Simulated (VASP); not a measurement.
# Mg3O2 (P6_3/mcm) in VASP: single point with PBE

Aim: the single point of Mg3O2 with PBE.

All numbers are computed with VASP 6.6.1; they aren't measurements. Logs are shortened: lines on timing, memory, paths and dates and some standing lists are left out, and cuts for length are marked.

### 1 The cell of the first run

Symmetry: P6_3/mcm, No. 193, hexagonal system. The conventional cell has a = 5.218 Å, b = 5.218 Å, c = 5.401 Å, α = 90.00°, β = 90.00°, γ = 120.00°. Mg (site symmetry m2m) has 4 O at 2.16 Å and 12 Mg at 2.93 to 3.27 Å within 3.3 Å. Within 3.1 Å of O (site symmetry 32) lie 6 Mg at 2.16 Å and 5 O at 2.70 to 3.01 Å.

### 2 Single point, PBE (atoms taken out)

The input, INCAR:

```
SYSTEM = Mg3O2
PREC     = Accurate       ! precision mode
ENCUT    = 600            ! plane-wave cutoff, eV
EDIFF    = 1E-6           ! SCF threshold, eV
ISMEAR   = 0              ! smearing method
SIGMA    = 0.2            ! smearing width, eV
LREAL    = .FALSE.        ! projectors in reciprocal space
LASPH    = .TRUE.         ! aspherical terms in the spheres
NELM     = 120            ! most SCF steps
ALGO     = Normal         ! electronic algorithm
ISIF     = 2              ! what is computed and relaxed
LWAVE    = .FALSE.        ! write WAVECAR
LCHARG   = .FALSE.        ! write CHGCAR
GGA      = PE             ! functional
NBANDS   = 29             ! bands
GGA_COMPAT= .FALSE.
```

The input, KPOINTS:

```
regular mesh
0
G
  4 4 3
  0 0 0
```

The input, POSCAR:

```
Mg3O2
1.0
    5.2180939899      0.0000000000      0.0000000000
   -2.6090469949      4.5190019546      0.0000000000
    0.0000000000      0.0000000000      5.4010546738
Mg O
6 4
Direct
    0.0000000000      0.3522275042      0.2500000000
    0.6477724958      0.6477724958      0.2500000000
    0.0000000000      0.6477724958      0.7500000000
    0.6477724958      0.0000000000      0.7500000000
    0.3522275042      0.3522275042      0.7500000000
    0.3522275042      0.0000000000      0.2500000000
    0.6666666667      0.3333333333      0.0000000000
    0.6666666667      0.3333333333      0.5000000000
    0.3333333333      0.6666666667      0.0000000000
    0.3333333333      0.6666666667      0.5000000000
```

Potentials or basis: VASP PAW PBE potentials, release 64 (Mg, O).

Command:

```sh
$ cat potpaw_PBE.64/Mg/POTCAR potpaw_PBE.64/O/POTCAR > POTCAR
$ mpirun -np 1 vasp_std > vasp.out
```

OUTCAR:

```text
SYSTEM = Mg3O2
   PREC = Accurate
   ENCUT = 600
   EDIFF = 1E-6
   ISMEAR = 0
   LREAL = .FALSE.
   LASPH = .TRUE.
   NELM = 120
   ISIF = 2
   GGA = PE

 ion  position               nearest neighbor table
   1  0.000  0.352  0.250-   7 2.16   8 2.16   9 2.16  10 2.16   2 2.93   6 2.93   2 2.93   6 2.93
                             3 3.11   3 3.11   6 3.18   2 3.18   5 3.27   5 3.27   4 3.27   4 3.27
   2  0.648  0.648  0.250-   7 2.16   8 2.16   9 2.16  10 2.16   6 2.93   1 2.93   6 2.93   1 2.93
                             5 3.11   5 3.11   1 3.18   6 3.18   4 3.27   4 3.27   3 3.27   3 3.27
   3  0.000  0.648  0.750-   9 2.16  10 2.16   7 2.16   8 2.16   5 2.93   4 2.93   5 2.93   4 2.93
                             1 3.11   1 3.11   4 3.18   5 3.18   2 3.27   2 3.27   6 3.27   6 3.27
   4  0.648  0.000  0.750-   7 2.16   8 2.16   9 2.16  10 2.16   5 2.93   5 2.93   3 2.93   3 2.93
                             6 3.11   6 3.11   3 3.18   5 3.18   2 3.27   2 3.27   1 3.27   1 3.27
   5  0.352  0.352  0.750-   9 2.16  10 2.16   7 2.16   8 2.16   4 2.93   3 2.93   4 2.93   3 2.93
                             2 3.11   2 3.11   3 3.18   4 3.18   6 3.27   6 3.27   1 3.27   1 3.27
   6  0.352  0.000  0.250-   9 2.16  10 2.16   7 2.16   8 2.16   2 2.93   2 2.93   1 2.93   1 2.93
                             4 3.11   4 3.11   1 3.18   2 3.18   5 3.27   5 3.27   3 3.27   3 3.27
   7  0.667  0.333  0.000-   4 2.16   1 2.16   6 2.16   3 2.16   2 2.16   5 2.16
   8  0.667  0.333  0.500-   4 2.16   1 2.16   6 2.16   3 2.16   2 2.16   5 2.16
   9  0.333  0.667  0.000-   6 2.16   3 2.16   4 2.16   1 2.16   5 2.16   2 2.16
  10  0.333  0.667  0.500-   6 2.16   3 2.16   4 2.16   1 2.16   5 2.16   2 2.16

  LATTYP: Found a hexagonal cell.
 ALAT       =     5.2180939899
 C/A-ratio  =     1.0350627421

  Lattice vectors:

 A1 = (   5.2180939899,   0.0000000000,   0.0000000000)
 A2 = (  -2.6090469949,   4.5190019546,   0.0000000000)
 A3 = (   0.0000000000,   0.0000000000,   5.4010546738)

Analysis of symmetry for initial positions (statically):
=====================================================================
 Subroutine PRICEL returns:
 Original cell was already a primitive cell.

 Routine SETGRP: Setting up the symmetry group for a
 hexagonal supercell.

 Subroutine GETGRP returns: Found 24 space group operations
 (whereof 12 operations were pure point group operations)
 out of a pool of 24 trial point group operations.

The static configuration has the point symmetry D_3d.
 The point group associated with its full space group is D_6h.

Analysis of symmetry for dynamics (positions and initial velocities):
=====================================================================
 Subroutine PRICEL returns:
 Original cell was already a primitive cell.

 Routine SETGRP: Setting up the symmetry group for a
 hexagonal supercell.

 Subroutine GETGRP returns: Found 24 space group operations
 (whereof 12 operations were pure point group operations)
 out of a pool of 24 trial point group operations.

The dynamic configuration has the point symmetry D_3d.
 The point group associated with its full space group is D_6h.

 Subroutine INISYM returns: Found 24 space group operations
 (whereof 12 operations are pure point group operations),
 and found     1 'primitive' translations

----------------------------------------------------------------------------------------

                                     Primitive cell

  volume of cell :     127.3600

  direct lattice vectors                    reciprocal lattice vectors
     5.218093990  0.000000000  0.000000000     0.191640856  0.110643900  0.000000000
    -2.609046995  4.519001955  0.000000000     0.000000000  0.221287800  0.000000000
     0.000000000  0.000000000  5.401054674     0.000000000  0.000000000  0.185149024

  length of vectors
     5.218093990  5.218093990  5.401054674     0.221287800  0.221287800  0.185149024

  position of ions in fractional coordinates (direct lattice)
     1.000000000  0.352227504  0.250000000
     0.647772496  0.647772496  0.250000000
     1.000000000  0.647772496  0.750000000
     0.647772496  0.000000000  0.750000000
     0.352227504  0.352227504  0.750000000
     0.352227504  0.000000000  0.250000000
     0.666666667  0.333333333  0.000000000
     0.666666667  0.333333333  0.500000000
     0.333333333  0.666666667  0.000000000
     0.333333333  0.666666667  0.500000000

  ion indices of the primitive-cell ions
   primitive index   ion index
                 1           1
                 2           2
                 3           3
                 4           4
                 5           5
                 6           6
                 7           7
                 8           8
                 9           9
                10          10

----------------------------------------------------------------------------------------

 KPOINTS: regular mesh

Automatic generation of k-mesh.
 Grid dimensions read from file:
 generate k-points for:    4    4    3

 Generating k-lattice:

  Cartesian coordinates                     Fractional coordinates (reciprocal lattice)
     0.047910214  0.027660975  0.000000000     0.250000000 -0.000000000  0.000000000
     0.000000000  0.055321950  0.000000000     0.000000000  0.250000000  0.000000000
     0.000000000  0.000000000  0.061716341     0.000000000  0.000000000  0.333333333

  Length of vectors
     0.055321950  0.055321950  0.061716341

  Shift w.r.t. Gamma in fractional coordinates (k-lattice)
     0.000000000  0.000000000  0.000000000

 Subroutine IBZKPT returns following result:
 ===========================================

 Found      8 irreducible k-points:

 Following reciprocal coordinates:
            Coordinates               Weight
  0.000000  0.000000  0.000000      1.000000
  0.250000  0.000000  0.000000      6.000000
  0.500000  0.000000  0.000000      3.000000
  0.250000  0.250000  0.000000      6.000000
  0.000000  0.000000  0.333333      2.000000
  0.250000  0.000000  0.333333     12.000000
  0.500000  0.000000  0.333333      6.000000
  0.250000  0.250000  0.333333     12.000000
   k-points           NKPTS =      8   k-points in BZ     NKDIM =      8   number of bands    NBANDS=     29
   number of dos      NEDOS =    301   number of ions     NIONS =     10
   total plane-waves  NPLWV =  84672
   dimension x,y,z NGX =    42 NGY =   42 NGZ =   48
   dimension x,y,z NGXF=    84 NGYF=   84 NGZF=   96
   ions per type =               6   4
   NGX,Y,Z   is equivalent  to a cutoff of  13.38, 13.38, 14.77 a.u.
   NGXF,Y,Z  is equivalent  to a cutoff of  26.76, 26.76, 29.55 a.u.
 SYSTEM =  Mg3O2
   PREC   = accura    normal or accurate (medium, high low for compatibility)
   ISTART =      0    job   : 0-new  1-cont  2-samecut
   ICHARG =      2    charge: 1-file 2-atom 10-const
   ISPIN  =      1    spin polarized calculation?
   LNONCOLLINEAR =      F non collinear calculations
   LSORBIT =      F    spin-orbit coupling
   LASPH  =      T    aspherical Exc in radial PAW
   ENCUT  =  600.0 eV  44.10 Ry    6.64 a.u.  10.42 10.42 10.79*2*pi/ulx,y,z
   NELM   =    120;   NELMIN=  2; NELMDL= -5     # of ELM steps
   EDIFF  = 0.1E-05   stopping-criterion for ELM
   LREAL  =      F    real-space projection
   EDIFFG = 0.1E-04   stopping-criterion for IOM
   NSW    =      0    number of steps for IOM
   IBRION =     -1    ionic relax: 0-MD 1-quasi-New 2-CG
   NFREE  =      0    steps in history (QN), initial steepest desc. (CG)
   ISIF   =      2    stress and relaxation
   ISYM   =      2    0-nonsym 1-usesym 2-fastsym
   POTIM  = 0.5000    time-step for ionic-motion
   TEBEG  =    0.0;   TEEND  =   0.0 temperature during run
   PSTRESS=    0.0 pullay stress
   NELECT =      36.0000    total number of electrons
   NUPDOWN=      -1.0000    fix difference up-down
   EMIN   =  10.00;   EMAX   =-10.00  energy-range for DOS
   EFERMI =   0.00;   METHOD = LEGACY
   ISMEAR =     0;   SIGMA  =   0.20  broadening in eV -4-tet -1-fermi 0-gaus
   EFERMI_NEDOS =   21; number of points for ismear=-14 and -15
   IALGO  =     38    algorithm
   IMIX   =      4    mixing-type and parameters
     AMIX     =   0.40;   BMIX     =  1.00
     AMIX_MAG =   1.60;   BMIX_MAG =  1.00
  volume/ion in A,a.u.               =      12.74        85.95
  Fermi-wavevector in a.u.,A,eV,Ry     =   1.074397  2.030315 15.705589  1.154328
  Thomas-Fermi vector in A             =   2.210224
   LORBIT       =      0    0 simple, 1 ext, 2 COOP (PROOUT), +10 PAW based schemes
   GGA     = PE    functional components
   LHFCALC =     F    Hartree Fock is set to
   AEXX    =    0.0000 exact exchange contribution
   IVDW    =     0    specifies the selected vdW correction
   LEPSILON=     F    determine dielectric tensor
   LRPA    =     F    only Hartree local field effects (RPA)
 non-spin polarized calculation
 Gauss-broadening in eV      SIGMA  =   0.20
  energy-cutoff  :      600.00
  volume of cell :      127.36
 maximum number of plane-waves:      4294
 NGX is ok and might be reduce to    42

 number of electron      35.9999999 magnetization

 Free energy of the ion-electron system (eV)
  ---------------------------------------------------
  ext. energy  EPLUGINS =         0.00000000
  ---------------------------------------------------
  free energy    TOTEN  =       -47.25602731 eV

  energy without entropy =      -47.22155829  energy(sigma->0) =      -47.23879280

 E-fermi :   5.4218     XC(G=0):  -9.8996

 val. band max:        5.2010615495   @ k =   0.5000   0.0000   0.0000
 cond. band min:       5.4794874342   @ k =   0.2500   0.2500   0.0000
 fundamental gap:      0.2784258848
 Fermi energy:         5.4217511013

 k-point     1 :       0.0000    0.0000    0.0000
  band No.  band energies     occupation
      1     -15.1672      2.00000
      2     -14.4662      2.00000
      3     -14.2497      2.00000
      4     -13.7918      2.00000
      5      -2.8884      2.00000
      6      -1.7641      2.00000
[... 245 lines left out ...]
     28      12.2702      0.00000
     29      12.9725      0.00000

------------------------ aborting loop because EDIFF is reached ----------------------------------------

  FORCE on cell =-STRESS in cart. coord.  units (eV):
  Direction    XX          YY          ZZ          XY          YZ          ZX
  --------------------------------------------------------------------------------------
  -------------------------------------------------------------------------------------
  Total       -0.4877954     -0.4877954     -0.1587982     -0.0000000      0.0000000      0.0000000
  in kB       -6.1364231     -6.1364231     -1.9976673     -0.0000000      0.0000000      0.0000000
  external PRESSURE =      -4.7568379 kB  Pullay stress =       0.0000000 kB

 VOLUME and BASIS-vectors are now :
 -----------------------------------------------------------------------------
  energy-cutoff  :      600.00
  volume of cell :      127.36
      direct lattice vectors                 reciprocal lattice vectors
     5.218093990  0.000000000  0.000000000     0.191640856  0.110643900  0.000000000
    -2.609046995  4.519001955  0.000000000     0.000000000  0.221287800  0.000000000
     0.000000000  0.000000000  5.401054674     0.000000000  0.000000000  0.185149024

 POSITION                                       TOTAL-FORCE (eV/Angst)
 -----------------------------------------------------------------------------------
     -0.91898      1.59172      1.35026        -0.007323      0.012683     -0.000000
      1.69007      2.92729      1.35026        -0.007323     -0.012683      0.000000
     -1.69007      2.92729      4.05079         0.007323     -0.012683      0.000000
      3.38014      0.00000      4.05079        -0.014645     -0.000000      0.000000
      0.91898      1.59172      4.05079         0.007323      0.012683     -0.000000
      1.83796      0.00000      1.35026         0.014645     -0.000000     -0.000000
      2.60905      1.50633      0.00000         0.000000     -0.000000      0.000000
      2.60905      1.50633      2.70053         0.000000     -0.000000      0.000000
     -0.00000      3.01267      0.00000         0.000000     -0.000000      0.000000
     -0.00000      3.01267      2.70053         0.000000     -0.000000      0.000000
 -----------------------------------------------------------------------------------
    total drift:                                0.000000      0.000000      0.000000

  FREE ENERGIE OF THE ION-ELECTRON SYSTEM (eV)
  ---------------------------------------------------
  free  energy   TOTEN  =       -47.2560273074 eV

  energy  without entropy=      -47.2215582886  energy(sigma->0) =      -47.23879280
```

It took 62 s on 1 thread of Intel Xeon 8481C, shared host; peak memory 0.27 GiB.

What came out:

```yaml
Free_energy: -47.2560 eV
Pressure: -0.5 GPa
Largest_force: 0.015 eV/Å
Band_gap_on_the_k_mesh: zero (bands 18 and 19 overlap by 0.66 eV)
```

Forces in eV/Å, atoms in the order of the input:
```
Mg  -0.007  0.013  0.000
Mg  -0.007 -0.013  0.000
Mg   0.007 -0.013  0.000
Mg  -0.015  0.000  0.000
Mg   0.007  0.013  0.000
Mg   0.015  0.000  0.000
O    0.000  0.000  0.000
O    0.000  0.000  0.000
O    0.000  0.000  0.000
O    0.000  0.000  0.000
```

Levels at points of the mesh, in eV from the Fermi level:
```tsv
k point	band 14	band 15	band 16	band 17	band 18	band 19	band 20	band 21	band 22	band 23
(0.00, 0.00, 0.00)	-4.77	-4.62	-3.88	-3.67	0.44	0.66	1.19	1.19	3.63	3.63
(0.50, 0.00, 0.00)	-4.49	-3.81	-3.74	-2.61	-0.27	-0.22	1.63	1.66	1.93	3.38
```

Caveat: the k points lie up to 0.39 Å⁻¹ apart, too coarse for converged energies and pressures of a metal; the cell differs from its parent crystal (atoms taken out); semilocal functionals underestimate gaps, and a narrow one can read as zero.

The gap in the log of VASP goes by the Fermi energy; the results here count the filled bands.